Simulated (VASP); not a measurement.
# Tl (I4/mmm) in VASP: further runs

The runs below take Tl through single point, relaxation of cell and atoms, with PBE.

Everything below comes from runs of VASP 6.6.1. Logs are shortened: lines on timing, memory, paths and dates and some standing lists are left out, and cuts for length are marked.

### Step 1. The cell of the first run

The structure is tetragonal, space group I4/mmm (No. 139). The conventional cell has a = 4.006 Å, b = 4.006 Å, c = 3.915 Å, α = 90.00°, β = 90.00°, γ = 90.00°. Tl (site symmetry 4/mmm) has 14 Tl at 3.44 to 4.01 Å within 4.5 Å.

### Step 2. Single point, PBE

Input file INCAR:

```
ALGO = Normal
EDIFF = 1E-7
ENCUT = 520
GGA = PE
ISIF = 2
ISMEAR = 0
LASPH = True
LCHARG = False
LREAL = False
LWAVE = False
NBANDS = 12
NELM = 60
PREC = Accurate
SIGMA = 0.1
```

Input file KPOINTS:

```
k-points
0
Gamma
  16 16 16
```

Input file POSCAR:

```
Tl
1.0
   -2.0031650430      2.0031650430      1.9575335349
    2.0031650430     -2.0031650430      1.9575335349
    2.0031650430      2.0031650430     -1.9575335349
Tl
1
Direct
    0.0000000000      0.0000000000      0.0000000000
```

Potentials or basis: VASP PAW PBE potentials, release 64 (Tl_d).

Run with:

```bash
$ cat potpaw_PBE.64/Tl_d/POTCAR > POTCAR
$ mpirun -np 1 vasp_std > vasp.out
```

OUTCAR:

```text
EDIFF = 1E-7
   ENCUT = 520
   GGA = PE
   ISIF = 2
   ISMEAR = 0
   LASPH = True
   LREAL = False
   NELM = 60
   PREC = Accurate

 ion  position               nearest neighbor table
   1  0.000  0.000  0.000-

  LATTYP: Found a body centered tetragonal cell.
 ALAT       =     4.0063300860
 C/A-ratio  =     0.9772202953

  Lattice vectors:

 A1 = (  -2.0031650430,   2.0031650430,   1.9575335349)
 A2 = (   2.0031650430,  -2.0031650430,   1.9575335349)
 A3 = (   2.0031650430,   2.0031650430,  -1.9575335349)

Analysis of symmetry for initial positions (statically):
=====================================================================
 Subroutine PRICEL returns:
 Original cell was already a primitive cell.

 Routine SETGRP: Setting up the symmetry group for a
 body centered tetragonal supercell.

 Subroutine GETGRP returns: Found 16 space group operations
 (whereof 16 operations were pure point group operations)
 out of a pool of 16 trial point group operations.

The static configuration has the point symmetry D_4h.

Analysis of symmetry for dynamics (positions and initial velocities):
=====================================================================
 Subroutine PRICEL returns:
 Original cell was already a primitive cell.

 Routine SETGRP: Setting up the symmetry group for a
 body centered tetragonal supercell.

 Subroutine GETGRP returns: Found 16 space group operations
 (whereof 16 operations were pure point group operations)
 out of a pool of 16 trial point group operations.

The dynamic configuration has the point symmetry D_4h.

 Subroutine INISYM returns: Found 16 space group operations
 (whereof 16 operations are pure point group operations),
 and found     1 'primitive' translations

----------------------------------------------------------------------------------------

                                     Primitive cell

  volume of cell :      31.4197

  direct lattice vectors                    reciprocal lattice vectors
    -2.003165043  2.003165043  1.957533535     0.000000000  0.249604995  0.255423466
     2.003165043 -2.003165043  1.957533535     0.249604995  0.000000000  0.255423466
     2.003165043  2.003165043 -1.957533535     0.249604995  0.249604995  0.000000000

  length of vectors
     3.443439838  3.443439838  3.443439838     0.357132749  0.357132749  0.352994769

  position of ions in fractional coordinates (direct lattice)
     0.000000000  0.000000000  0.000000000

  ion indices of the primitive-cell ions
   primitive index   ion index
                 1           1

----------------------------------------------------------------------------------------

 KPOINTS: k-points

Automatic generation of k-mesh.
 Grid dimensions read from file:
 generate k-points for:   16   16   16

 Generating k-lattice:

  Cartesian coordinates                     Fractional coordinates (reciprocal lattice)
     0.000000000  0.015600312  0.015963967     0.062500000  0.000000000  0.000000000
     0.015600312  0.000000000  0.015963967     0.000000000  0.062500000  0.000000000
     0.015600312  0.015600312  0.000000000     0.000000000  0.000000000  0.062500000

  Length of vectors
     0.022320797  0.022320797  0.022062173

  Shift w.r.t. Gamma in fractional coordinates (k-lattice)
     0.000000000  0.000000000  0.000000000

 Subroutine IBZKPT returns following result:
 ===========================================

 Found    349 irreducible k-points:

 Following reciprocal coordinates:
            Coordinates               Weight
  0.000000  0.000000  0.000000      1.000000
  0.062500  0.000000 -0.000000      8.000000
  0.125000  0.000000 -0.000000      8.000000
  0.187500  0.000000 -0.000000      8.000000
  0.250000  0.000000 -0.000000      8.000000
  0.312500  0.000000 -0.000000      8.000000
[... 16 lines left out ...]
 -0.125000  0.062500 -0.000000     16.000000
 -0.062500  0.062500  0.000000      4.000000
 [... further k-points ...]
   k-points           NKPTS =    349   k-points in BZ     NKDIM =    349   number of bands    NBANDS=     12
   number of dos      NEDOS =    301   number of ions     NIONS =      1
   total plane-waves  NPLWV =  21952
   dimension x,y,z NGX =    28 NGY =   28 NGZ =   28
   dimension x,y,z NGXF=    56 NGYF=   56 NGZF=   56
   ions per type =               1
   NGX,Y,Z   is equivalent  to a cutoff of  13.52, 13.52, 13.52 a.u.
   NGXF,Y,Z  is equivalent  to a cutoff of  27.04, 27.04, 27.04 a.u.
 SYSTEM =  unknown system
   PREC   = accura    normal or accurate (medium, high low for compatibility)
   ISTART =      0    job   : 0-new  1-cont  2-samecut
   ICHARG =      2    charge: 1-file 2-atom 10-const
   ISPIN  =      1    spin polarized calculation?
   LNONCOLLINEAR =      F non collinear calculations
   LSORBIT =      F    spin-orbit coupling
   LASPH  =      T    aspherical Exc in radial PAW
   ENCUT  =  520.0 eV  38.22 Ry    6.18 a.u.   6.40  6.40  6.40*2*pi/ulx,y,z
   NELM   =     60;   NELMIN=  2; NELMDL= -5     # of ELM steps
   EDIFF  = 0.1E-06   stopping-criterion for ELM
   LREAL  =      F    real-space projection
   EDIFFG = 0.1E-05   stopping-criterion for IOM
   NSW    =      0    number of steps for IOM
   IBRION =     -1    ionic relax: 0-MD 1-quasi-New 2-CG
   NFREE  =      0    steps in history (QN), initial steepest desc. (CG)
   ISIF   =      2    stress and relaxation
   ISYM   =      2    0-nonsym 1-usesym 2-fastsym
   POTIM  = 0.5000    time-step for ionic-motion
   TEBEG  =    0.0;   TEEND  =   0.0 temperature during run
   PSTRESS=    0.0 pullay stress
   NELECT =      13.0000    total number of electrons
   NUPDOWN=      -1.0000    fix difference up-down
   EMIN   =  10.00;   EMAX   =-10.00  energy-range for DOS
   EFERMI =   0.00;   METHOD = LEGACY
   ISMEAR =     0;   SIGMA  =   0.10  broadening in eV -4-tet -1-fermi 0-gaus
   EFERMI_NEDOS =   21; number of points for ismear=-14 and -15
   IALGO  =     38    algorithm
   IMIX   =      4    mixing-type and parameters
     AMIX     =   0.40;   BMIX     =  1.00
     AMIX_MAG =   1.60;   BMIX_MAG =  1.00
  volume/ion in A,a.u.               =      31.42       212.03
  Fermi-wavevector in a.u.,A,eV,Ry     =   1.219893  2.305263 20.247358  1.488139
  Thomas-Fermi vector in A             =   2.355129
   LORBIT       =      0    0 simple, 1 ext, 2 COOP (PROOUT), +10 PAW based schemes
   GGA     = PE    functional components
   LHFCALC =     F    Hartree Fock is set to
   AEXX    =    0.0000 exact exchange contribution
   IVDW    =     0    specifies the selected vdW correction
   LEPSILON=     F    determine dielectric tensor
   LRPA    =     F    only Hartree local field effects (RPA)
 non-spin polarized calculation
 Gauss-broadening in eV      SIGMA  =   0.10
  energy-cutoff  :      520.00
  volume of cell :       31.42
 maximum number of plane-waves:       875
 NGX is ok and might be reduce to    28
   NGX = 13   NGY = 13   NGZ = 13

 number of electron      12.9999999 magnetization

 Free energy of the ion-electron system (eV)
  ---------------------------------------------------
  ext. energy  EPLUGINS =         0.00000000
  ---------------------------------------------------
  free energy    TOTEN  =        -2.22214571 eV

  energy without entropy =       -2.21922155  energy(sigma->0) =       -2.22068363

 E-fermi :   5.6135     XC(G=0):  -9.7301

 val. band max:        5.6034078576   @ k =   0.5000   0.2500   0.0625
 cond. band min:       5.6172241110   @ k =  -0.3125   0.4375   0.0625
 fundamental gap:      0.0138162534
 Fermi energy:         5.6134872997

 k-point     1 :       0.0000    0.0000    0.0000
  band No.  band energies     occupation
      1      -5.9414      2.00000
      2      -5.9169      2.00000
      3      -5.9169      2.00000
      4      -5.5950      2.00000
      5      -5.5717      2.00000
      6      -3.8018      2.00000
      7      15.4264      0.00000
      8      15.4264      0.00000
      9      15.6184      0.00000
     10      17.6759      0.00000
     11      17.6759      0.00000
     12      17.9266      0.00000

 k-point     2 :       0.0625    0.0000   -0.0000
  band No.  band energies     occupation
      1      -5.9393      2.00000
      2      -5.9126      2.00000
      3      -5.9044      2.00000
      4      -5.5961      2.00000
      5      -5.5763      2.00000
      6      -3.7202      2.00000
      7      14.6377      0.00000
      8      15.1273      0.00000
      9      15.3528      0.00000
     10      17.3001      0.00000
     11      17.5585      0.00000
     12      17.7857      0.00000

 k-point     3 :       0.1250    0.0000   -0.0000
  band No.  band energies     occupation
      1      -5.9519      2.00000
      2      -5.9042      2.00000
      3      -5.8496      2.00000
      4      -5.6028      2.00000
      5      -5.5842      2.00000
      6      -3.4724      2.00000
      7      12.8301      0.00000
      8      14.4115      0.00000
      9      14.8644      0.00000
     10      16.6510      0.00000
     11      17.2877      0.00000
     12      17.8431      0.00000
[... 286 lines left out ...]
 k-point    23 :      -0.1250    0.0625   -0.0000
  band No.  band energies     occupation
      1      -5.9382      2.00000
      2      -5.9192      2.00000
      3      -5.8623      2.00000
      4      -5.6085      2.00000
      5      -5.5766      2.00000
      6      -3.5593      2.00000
      7      13.3501      0.00000
      8      14.5445      0.00000
      9      14.9677      0.00000
     10      17.0908      0.00000
     11      17.3698      0.00000
     12      17.9428      0.00000

 k-point    24 :      -0.0625    0.0625    0.0000
  band No.  band energies     occupation
      1      -5.9362      2.00000
      2      -5.9220      2.00000
      3      -5.8972      2.00000
      4      -5.6011      2.00000
      5      -5.5725      2.00000
      6      -3.7221      2.00000
      7      14.4783      0.00000
      8      15.3220      0.00000
      9      15.3275      0.00000
     10      17.3320      0.00000
     11      17.5767      0.00000
     12      17.8187      0.00000

 [... further k-points ...]

------------------------ aborting loop because EDIFF is reached ----------------------------------------

  FORCE on cell =-STRESS in cart. coord.  units (eV):
  Direction    XX          YY          ZZ          XY          YZ          ZX
  --------------------------------------------------------------------------------------
  -------------------------------------------------------------------------------------
  Total       -0.0228841     -0.0228841     -0.0108170      0.0000000     -0.0000000      0.0000000
  in kB       -1.1669230     -1.1669230     -0.5515855      0.0000000     -0.0000000      0.0000000
  external PRESSURE =      -0.9618105 kB  Pullay stress =       0.0000000 kB

 VOLUME and BASIS-vectors are now :
 -----------------------------------------------------------------------------
  energy-cutoff  :      520.00
  volume of cell :       31.42
      direct lattice vectors                 reciprocal lattice vectors
    -2.003165043  2.003165043  1.957533535     0.000000000  0.249604995  0.255423466
     2.003165043 -2.003165043  1.957533535     0.249604995  0.000000000  0.255423466
     2.003165043  2.003165043 -1.957533535     0.249604995  0.249604995  0.000000000

 POSITION                                       TOTAL-FORCE (eV/Angst)
 -----------------------------------------------------------------------------------
      0.00000      0.00000      0.00000         0.000000     -0.000000      0.000000
 -----------------------------------------------------------------------------------
    total drift:                               -0.000000     -0.000000      0.000000

  FREE ENERGIE OF THE ION-ELECTRON SYSTEM (eV)
  ---------------------------------------------------
  free  energy   TOTEN  =        -2.2221457066 eV

  energy  without entropy=       -2.2192215497  energy(sigma->0) =       -2.22068363
```

Wall time 50 s (1 thread of AMD EPYC 9R45 (Zen 5), shared host); peak memory 0.23 GiB.

Results:

```yaml
Free_energy: -2.2221 eV
Pressure: -0.1 GPa
Band_gap_on_the_k_mesh: zero (an odd number of electrons rules out a gap without spin polarisation)
```

Caveat: spin-orbit coupling is left out, which moves the levels of the heavy elements.

### Step 3. Relaxation of cell and atoms, PBE

This run uses another cell than the first one, of 31.07 Å³/atom.

Input file INCAR:

```
PREC = Accurate ; ENCUT = 600
EDIFF = 1E-6 ; ISMEAR = 0
SIGMA = 0.1 ; LREAL = F
LASPH = T ; NELM = 100
ALGO = Fast ; ISIF = 3
LWAVE = F ; LCHARG = F
GGA = PE ; IBRION = 2
NSW = 80 ; EDIFFG = -0.01
```

Input file KPOINTS:

```
Automatic mesh
0
Gamma
  16 16 16
```

Input file POSCAR:

```
Tl
1.0
   -2.0036635363      2.0036635363      1.9346952254
    2.0036635363     -2.0036635363      1.9346952254
    2.0036635363      2.0036635363     -1.9346952254
Tl
1
Direct
    0.0000000000      0.0000000000      0.0000000000
```

Potentials or basis: VASP PAW PBE potentials, release 64 (Tl_d).

Run with:

```bash
$ cat potpaw_PBE.64/Tl_d/POTCAR > POTCAR
$ mpirun -np 1 vasp_std > vasp.out
```

OUTCAR:

```text
PREC = Accurate
   ENCUT = 600
   EDIFF = 1E-6
   ISMEAR = 0
   LREAL = F
   LASPH = T
   NELM = 100
   ISIF = 3
   GGA = PE
   IBRION = 2
   NSW = 80
   EDIFFG = -0.01

 ion  position               nearest neighbor table
   1  0.000  0.000  0.000-

  LATTYP: Found a body centered tetragonal cell.
 ALAT       =     4.0073270726
 C/A-ratio  =     0.9655788960

  Lattice vectors:

 A1 = (  -2.0036635363,   2.0036635363,   1.9346952254)
 A2 = (   2.0036635363,  -2.0036635363,   1.9346952254)
 A3 = (   2.0036635363,   2.0036635363,  -1.9346952254)

Analysis of symmetry for initial positions (statically):
=====================================================================
 Subroutine PRICEL returns:
[... 363 lines left out ...]
 Fermi energy:         5.6270674489

 k-point     1 :       0.0000    0.0000    0.0000
  band No.  band energies     occupation
      1      -5.9255      2.00000
      2      -5.9067      2.00000
      3      -5.9067      2.00000
      4      -5.5783      2.00000
      5      -5.5605      2.00000
      6      -3.7966      2.00000
      7      15.4758      0.00000
      8      15.4758      0.00000
      9      15.6188      0.00000
     10      17.7058      0.00000
[... 287 lines left out ...]
 k-point    24 :      -0.0625    0.0625    0.0000
  band No.  band energies     occupation
      1      -5.9204      2.00000
      2      -5.9120      2.00000
      3      -5.8868      2.00000
      4      -5.5844      2.00000
      5      -5.5611      2.00000
      6      -3.7165      2.00000
      7      14.5354      0.00000
      8      15.3255      0.00000
      9      15.3600      0.00000
     10      17.3445      0.00000

 [... further k-points ...]

------------------------ aborting loop because EDIFF is reached ----------------------------------------

  FORCE on cell =-STRESS in cart. coord.  units (eV):
  Direction    XX          YY          ZZ          XY          YZ          ZX
  --------------------------------------------------------------------------------------
  -------------------------------------------------------------------------------------
  Total        0.0002583      0.0002583      0.0015643      0.0000000      0.0000000      0.0000000
  in kB        0.0131930      0.0131930      0.0798862      0.0000000      0.0000000      0.0000000
  external PRESSURE =       0.0354241 kB  Pullay stress =       0.0000000 kB
[... 16 lines left out ...]
  FREE ENERGIE OF THE ION-ELECTRON SYSTEM (eV)
  ---------------------------------------------------
  free  energy   TOTEN  =        -2.2221089482 eV

  energy  without entropy=       -2.2190483887  energy(sigma->0) =       -2.22057867

 reached required accuracy - stopping structural energy minimisation
```

Wall time 5.3 min (1 thread of AMD EPYC 9R45 (Zen 5), shared host); peak memory 0.26 GiB.

What came out:

- Free energy: -2.2221 eV
- Relaxed volume: 31.37 Å³/atom
- Relaxed cell: a = 3.442 Å, b = 3.442 Å, c = 3.442 Å, α = 109.00°, β = 109.00°, γ = 110.42°
- Space group after relaxing (to 0.1 Å): Im-3m (No. 229)
- Energy gained by relaxing: 0.5 meV/atom
- Ionic steps: 13
- Pressure after relaxing: 0.0 GPa
- Band gap on the k mesh: zero (an odd number of electrons rules out a gap without spin polarisation)

The path:
```tsv
step	energy change (eV)	largest force (eV/Å)	pressure (GPa)	volume (Å³)
1	0.0000	0.0000	0.27	31.07
2	-0.0003	0.0000	0.06	31.30
3	-0.0003	0.0000	-0.06	31.42
4	-0.0003	0.0000	-0.06	31.40
5	-0.0003	0.0000	0.06	31.35
6	-0.0003	0.0000	-0.05	31.39
7	-0.0003	0.0000	0.00	31.38
8	-0.0004	0.0000	0.00	31.37
9	-0.0004	0.0000	0.04	31.34
10	-0.0005	0.0000	0.02	31.33
11	-0.0005	0.0000	0.07	31.31
12	-0.0005	0.0000	-0.07	31.44
13	-0.0005	0.0000	0.00	31.37
```

Final structure:
```xyz
1
Lattice="-1.9985 1.9985 1.9636 1.9985 -1.9985 1.9636 1.9985 1.9985 -1.9636" Properties=species:S:1:pos:R:3 pbc="T T T"
Tl    0.0000    0.0000    3.9272
```

Caveat: spin-orbit coupling is left out, which moves the levels of the heavy elements.

The gap in the log of VASP goes by the Fermi energy; the results here count the filled bands.